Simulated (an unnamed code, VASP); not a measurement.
## One calculation of TiAl3, two programs

File INCAR:

```
ALGO = Fast ; EDIFF = 1E-6
ENCUT = 520 ; GGA = PE
ISIF = 2 ; ISMEAR = 0
LASPH = True ; LCHARG = True
LELF = True ; LREAL = False
LVHAR = True ; LWAVE = False
NBANDS = 31 ; NELM = 80
PREC = Accurate ; SIGMA = 0.1
```

KPOINTS

```
k-points
0
Gamma
  10 10 4
```

File POSCAR:

```
TiAl3
1.0
    3.8453468585      0.0000000000      0.0000000000
    0.0000000000      3.8453468585      0.0000000000
    0.0000000000      0.0000000000      8.6228095926
Ti Al
2 6
Direct
    0.0000000000      0.0000000000      0.0000000000
    0.5000000000      0.5000000000      0.5000000000
    0.5000000000      0.5000000000      0.0000000000
    0.0000000000      0.5000000000      0.2500000000
    0.5000000000      0.0000000000      0.2500000000
    0.0000000000      0.0000000000      0.5000000000
    0.5000000000      0.0000000000      0.7500000000
    0.0000000000      0.5000000000      0.7500000000
```

Input for the unnamed code:

```yaml
crystal:
  lattice:
    - [3.8453468587, 0.0, 0.0]
    - [0.0, 3.8453468587, 0.0]
    - [0.0, 0.0, 8.6228095925]
  atoms:
    - { symbol: Ti, position: [0.0, 0.0, 0.0] }
    - { symbol: Ti, position: [0.5, 0.5, 0.5] }
    - { symbol: Al, position: [0.5, 0.5, 0.0] }
    - { symbol: Al, position: [0.0, 0.5, 0.25] }
    - { symbol: Al, position: [0.5, 0.0, 0.25] }
    - { symbol: Al, position: [0.0, 0.0, 0.5] }
    - { symbol: Al, position: [0.5, 0.0, 0.75] }
    - { symbol: Al, position: [0.0, 0.5, 0.75] }
basis:
  ecutwfc: 420
kpoints:
  mp_grid: { grid: [10, 10, 4] }
hamiltonian:
  xc: pbe
scf:
  occupations: { method: gaussian, width: 0.1 }
output:
  forces: true
  stress: true
  eigenvalues: true
```

Alike in both runs: task single point; functional PBE; k mesh 10 × 10 × 4; occupations gaussian, width 0.1 eV; no spin polarisation.

|  | VASP | unnamed code |
| --- | --- | --- |
| version | VASP 6.6.1 | unnamed code |
| potentials or method | VASP PAW PBE potentials, release 64 (Ti_sv, Al) | scalar-relativistic, plane waves, PAW |
| plane-wave cutoff (eV) | 520 | 420 |
| valence electrons in the cell | 42 | 42 |

|  | VASP | unnamed code | unnamed code less VASP |
| --- | --- | --- | --- |
| gap on the k mesh at the Fermi level (eV) | none | none | - |
| pressure (GPa) | 0.0 | 0.0 | +0.02 |
| traceless stress, the component that is largest in VASP (GPa) | 0.06 | 0.06 | -0.001 |

A gap of «none» marks a metal or a gap that the smearing closes. With one functional, cell and mesh, what is left measures potentials, basis and numerics.

Run times:

|  | unnamed code | VASP |
| --- | --- | --- |
| wall time | 9.9 s | not given |
| run on | 1 thread | 1 core |
| processor | Arm Neoverse V2 | Intel Xeon 6975P-C (Granite Rapids) |
| launch command | `dft run input.yaml --threads 1 --pin off --max-ram 2560MiB --backend cpu --events-out ev --progress --plain --runs-dir out` | `mpirun -np 1 vasp_std > vasp.out` |

Each run was timed once on a host shared with other jobs, which can slow it. A time includes anything else that the run computed. The unnamed code was a development build. These times show the scale of the cost.
